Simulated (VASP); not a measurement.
# NbSi2 (P6_222) in VASP: single point with PBEsol

Aim: the single point of NbSi2 with PBEsol.

Everything below comes from runs of VASP 6.6.1. Logs are shortened: lines on timing, memory, paths and dates and some standing lists are left out, and cuts for length are marked.

### Step 1. The cell of the first run

Symmetry: P6_222, No. 180, hexagonal system. Conventional cell: a = 4.769 Å, b = 4.769 Å, c = 6.573 Å, α = 90.00°, β = 90.00°, γ = 120.00°. Within 3.4 Å of Nb (site symmetry 222) lie 10 Si at 2.60 to 2.81 Å and 4 Nb at 3.24 Å. Within 3.4 Å of Si (site symmetry 2) lie 9 Si at 2.56 to 3.31 Å and 5 Nb at 2.60 to 2.81 Å.

### Step 2. Single point, PBEsol

INCAR

```
PREC = Accurate
ENCUT = 500
EDIFF = 1E-6
ISMEAR = 0
SIGMA = 0.1
LREAL = False
LASPH = True
NELM = 120
ALGO = Normal
ISIF = 2
LWAVE = False
LCHARG = False
GGA = PS
NBANDS = 42
GGA_COMPAT = False
```

KPOINTS

```
regular mesh
0
Gamma
  9 9 6
```

POSCAR

```
NbSi2
1.0
    4.7688110594      0.0000000029      0.0000000000
   -2.3844055322      4.1299115219      0.0000000000
    0.0000000000      0.0000000000      6.5730784486
Nb Si
3 6
Direct
    0.0000000000      0.5000000000      0.1666666667
    0.5000000000      0.5000000000      0.8333333333
    0.5000000000      0.0000000000      0.5000000000
    0.8404372713      0.6808745426      0.5000000000
    0.1595627287      0.8404372713      0.8333333333
    0.6808745426      0.8404372713      0.1666666667
    0.1595627287      0.3191254574      0.5000000000
    0.8404372713      0.1595627287      0.8333333333
    0.3191254574      0.1595627287      0.1666666667
```

Potentials or basis: VASP PAW PBE potentials, release 64 (Nb_sv, Si).

Launch:

```console
$ cat potpaw_PBE.64/Nb_sv/POTCAR potpaw_PBE.64/Si/POTCAR > POTCAR
$ mpirun -np 1 vasp_std > vasp.out
```

OUTCAR:

```text
PREC = Accurate
   ENCUT = 500
   EDIFF = 1E-6
   ISMEAR = 0
   LREAL = False
   LASPH = True
   NELM = 120
   ISIF = 2
   GGA = PS

 ion  position               nearest neighbor table
   1  0.000  0.500  0.167-   4 2.60   7 2.60   5 2.60   8 2.60   6 2.72   9 2.72   9 2.72   6 2.72
                             6 2.81   9 2.81
   2  0.500  0.500  0.833-   4 2.60   7 2.60   6 2.60   9 2.60   5 2.72   8 2.72   5 2.72   8 2.72
                             8 2.81   5 2.81
   3  0.500  0.000  0.500-   6 2.60   9 2.60   8 2.60   5 2.60   4 2.72   7 2.72   7 2.72   4 2.72
                             7 2.81   4 2.81
   4  0.840  0.681  0.500-   6 2.56   5 2.56   1 2.60   2 2.60   7 2.64   3 2.72   3 2.72   3 2.81
                             7 2.81   7 2.81
   5  0.160  0.840  0.833-   4 2.56   9 2.56   3 2.60   1 2.60   8 2.64   2 2.72   2 2.72   2 2.81
                             8 2.81   8 2.81
   6  0.681  0.840  0.167-   4 2.56   8 2.56   3 2.60   2 2.60   9 2.64   1 2.72   1 2.72   1 2.81
                             9 2.81   9 2.81
   7  0.160  0.319  0.500-   9 2.56   8 2.56   1 2.60   2 2.60   4 2.64   3 2.72   3 2.72   3 2.81
                             4 2.81   4 2.81
   8  0.840  0.160  0.833-   7 2.56   6 2.56   3 2.60   1 2.60   5 2.64   2 2.72   2 2.72   2 2.81
                             5 2.81   5 2.81
   9  0.319  0.160  0.167-   7 2.56   5 2.56   3 2.60   2 2.60   6 2.64   1 2.72   1 2.72   1 2.81
                             6 2.81   6 2.81

  LATTYP: Found a hexagonal cell.
 ALAT       =     4.7688110594
 C/A-ratio  =     1.3783474260

  Lattice vectors:

 A1 = (   4.7688110594,   0.0000000029,   0.0000000000)
 A2 = (  -2.3844055322,   4.1299115219,   0.0000000000)
 A3 = (   0.0000000000,   0.0000000000,   6.5730784486)

Analysis of symmetry for initial positions (statically):
=====================================================================
 Subroutine PRICEL returns:
 Original cell was already a primitive cell.

 Routine SETGRP: Setting up the symmetry group for a
 hexagonal supercell.

 Subroutine GETGRP returns: Found 12 space group operations
 (whereof  4 operations were pure point group operations)
 out of a pool of 24 trial point group operations.

The static configuration has the point symmetry D_2 .
 The point group associated with its full space group is D_6 .

Analysis of symmetry for dynamics (positions and initial velocities):
=====================================================================
 Subroutine PRICEL returns:
 Original cell was already a primitive cell.
[... 131 lines left out ...]
   POTIM  = 0.5000    time-step for ionic-motion
   TEBEG  =    0.0;   TEEND  =   0.0 temperature during run
   PSTRESS=    0.0 pullay stress
   NELECT =      63.0000    total number of electrons
   NUPDOWN=      -1.0000    fix difference up-down
   EMIN   =  10.00;   EMAX   =-10.00  energy-range for DOS
   EFERMI =   0.00;   METHOD = LEGACY
   ISMEAR =     0;   SIGMA  =   0.10  broadening in eV -4-tet -1-fermi 0-gaus
   EFERMI_NEDOS =   21; number of points for ismear=-14 and -15
   IALGO  =     38    algorithm
   IMIX   =      4    mixing-type and parameters
     AMIX     =   0.40;   BMIX     =  1.00
     AMIX_MAG =   1.60;   BMIX_MAG =  1.00
  volume/ion in A,a.u.               =      14.38        97.07
  Fermi-wavevector in a.u.,A,eV,Ry     =   1.287701  2.433403 22.560834  1.658175
  Thomas-Fermi vector in A             =   2.419700
   LORBIT       =      0    0 simple, 1 ext, 2 COOP (PROOUT), +10 PAW based schemes
   GGA     = PS    functional components
   LHFCALC =     F    Hartree Fock is set to
   AEXX    =    0.0000 exact exchange contribution
   IVDW    =     0    specifies the selected vdW correction
   LEPSILON=     F    determine dielectric tensor
   LRPA    =     F    only Hartree local field effects (RPA)
 non-spin polarized calculation
 Gauss-broadening in eV      SIGMA  =   0.10
  energy-cutoff  :      500.00
  volume of cell :      129.46
 maximum number of plane-waves:      3312
 NGX is ok and might be reduce to    36

 number of electron      62.9999997 magnetization

 Free energy of the ion-electron system (eV)
  ---------------------------------------------------
  ext. energy  EPLUGINS =         0.00000000
  ---------------------------------------------------
  free energy    TOTEN  =       -73.29210544 eV

  energy without entropy =      -73.26919207  energy(sigma->0) =      -73.28064875

 E-fermi :  11.5372     XC(G=0): -12.1461

 val. band max:       11.5320359312   @ k =   0.3333   0.1111   0.3333
 cond. band min:      11.5444760938   @ k =   0.3333   0.1111   0.5000
 fundamental gap:      0.0124401627
 Fermi energy:        11.5372255589

 k-point     1 :       0.0000    0.0000    0.0000
  band No.  band energies     occupation
      1     -42.9335      2.00000
      2     -42.8936      2.00000
      3     -42.8936      2.00000
      4     -19.2243      2.00000
      5     -19.2243      2.00000
      6     -19.2138      2.00000
[... 1069 lines left out ...]
     41      15.2637      0.00000
     42      15.6038      0.00000

 [... further k-points ...]

------------------------ aborting loop because EDIFF is reached ----------------------------------------

  FORCE on cell =-STRESS in cart. coord.  units (eV):
  Direction    XX          YY          ZZ          XY          YZ          ZX
  --------------------------------------------------------------------------------------
  -------------------------------------------------------------------------------------
  Total       -0.0642157     -0.0642157     -0.0432094     -0.0000000     -0.0000000      0.0000000
  in kB       -0.7947532     -0.7947532     -0.5347723     -0.0000000     -0.0000000      0.0000000
  external PRESSURE =      -0.7080929 kB  Pullay stress =       0.0000000 kB

 VOLUME and BASIS-vectors are now :
 -----------------------------------------------------------------------------
  energy-cutoff  :      500.00
  volume of cell :      129.46
      direct lattice vectors                 reciprocal lattice vectors
     4.768811059  0.000000003  0.000000000     0.209695873  0.121067969  0.000000000
    -2.384405532  4.129911522  0.000000000    -0.000000000  0.242135938  0.000000000
     0.000000000  0.000000000  6.573078449     0.000000000  0.000000000  0.152135717

 POSITION                                       TOTAL-FORCE (eV/Angst)
 -----------------------------------------------------------------------------------
     -1.19220      2.06496      1.09551         0.000000     -0.000000      0.000000
      1.19220      2.06496      5.47757         0.000000     -0.000000      0.000000
      2.38441      0.00000      3.28654         0.000000     -0.000000     -0.000000
      2.38441      2.81195      3.28654         0.000000     -0.002191     -0.000000
     -1.24302      3.47093      5.47757         0.001897     -0.001095     -0.000000
      1.24302      3.47093      1.09551        -0.001897     -0.001095      0.000000
     -0.00000      1.31796      3.28654        -0.000000      0.002191     -0.000000
      3.62742      0.65898      5.47757        -0.001897      0.001095     -0.000000
      1.14139      0.65898      1.09551         0.001897      0.001095     -0.000000
 -----------------------------------------------------------------------------------
    total drift:                               -0.000000      0.000000      0.000001

  FREE ENERGIE OF THE ION-ELECTRON SYSTEM (eV)
  ---------------------------------------------------
  free  energy   TOTEN  =       -73.2921054359 eV

  energy  without entropy=      -73.2691920717  energy(sigma->0) =      -73.28064875
```

OSZICAR:

```text
N       E                     dE             d eps       ncg     rms          rms(c)
DAV:   1     0.522628205917E+03    0.52263E+03   -0.30428E+04  4040   0.140E+03
DAV:   2    -0.276320161035E+02   -0.55026E+03   -0.52902E+03  4936   0.495E+02
DAV:   3    -0.725860324121E+02   -0.44954E+02   -0.43927E+02  7096   0.105E+02
DAV:   4    -0.756865465815E+02   -0.31005E+01   -0.30763E+01  6248   0.232E+01
DAV:   5    -0.758871320287E+02   -0.20059E+00   -0.20017E+00  6960   0.689E+00    0.176E+01
DAV:   6    -0.734669884310E+02    0.24201E+01   -0.11687E+01  6096   0.181E+01    0.637E+00
DAV:   7    -0.733317142160E+02    0.13527E+00   -0.12637E+00  6006   0.468E+00    0.372E+00
DAV:   8    -0.732928013155E+02    0.38913E-01   -0.16420E-01  6464   0.221E+00    0.774E-01
DAV:   9    -0.732923044964E+02    0.49682E-03   -0.26542E-02  6820   0.831E-01    0.472E-01
DAV:  10    -0.732921533251E+02    0.15117E-03   -0.53517E-03  5472   0.498E-01    0.818E-02
DAV:  11    -0.732921089440E+02    0.44381E-04   -0.40475E-04  6552   0.127E-01    0.253E-02
DAV:  12    -0.732921071432E+02    0.18008E-05   -0.47033E-05  5968   0.598E-02    0.135E-02
DAV:  13    -0.732921056907E+02    0.14526E-05   -0.51781E-06  4872   0.175E-02    0.422E-03
DAV:  14    -0.732921054359E+02    0.25473E-06   -0.69276E-07  3456   0.574E-03
   1 F= -.73292105E+02 E0= -.73280649E+02  d E =-.229134E-01
```

stdout:

```text
POSCAR found type information on POSCAR NbSi
 POSCAR found :  2 types and       9 ions
 scaLAPACK will be used
 -----------------------------------------------------------------------------
|                                                                             |
|                                                                             |
|     You enforced a specific xc type in the INCAR file but a different       |
|     I HOPE YOU KNOW WHAT YOU ARE DOING!                                     |
|                                                                             |
 -----------------------------------------------------------------------------

 LDA part: xc-table for (Slater+PW92), standard interpolation
 POSCAR, INCAR and KPOINTS ok, starting setup
 FFT: planning ... GRIDC
 FFT: planning ... GRID_SOFT
 FFT: planning ... GRID
 WAVECAR not read
 entering main loop
```

Wall time 3.8 min (1 thread of Intel Xeon 8481C, shared host); peak memory 0.34 GiB.

What came out:

```yaml
Free_energy: -73.2921 eV
Pressure: -0.1 GPa
Band_gap_on_the_k_mesh: zero (an odd number of electrons rules out a gap without spin polarisation)
```

Forces in eV/Å, atoms in the order of the input:
```
Nb   0.000  0.000  0.000
Nb   0.000  0.000  0.000
Nb   0.000  0.000  0.000
Si   0.000 -0.002  0.000
Si   0.002 -0.001  0.000
Si  -0.002 -0.001  0.000
Si   0.000  0.002  0.000
Si  -0.002  0.001  0.000
Si   0.002  0.001  0.000
```

Levels at points of the mesh, in eV from the Fermi level:
| k point | band 30 | band 31 | band 32 | band 33 | band 34 | band 35 |
| --- | --- | --- | --- | --- | --- | --- |
| (0.00, 0.00, 0.00) | -1.97 | -1.97 | -1.03 | 0.76 | 3.27 | 3.36 |
| (0.00, 0.00, 0.50) | -1.37 | -1.37 | 0.94 | 0.94 | 2.85 | 2.85 |

Caveat: the PAW data sets were made with another functional, which shifts forces and pressure a little; an odd number of electrons without spin polarisation forces a metal; a magnetic or distorted state may lie lower.
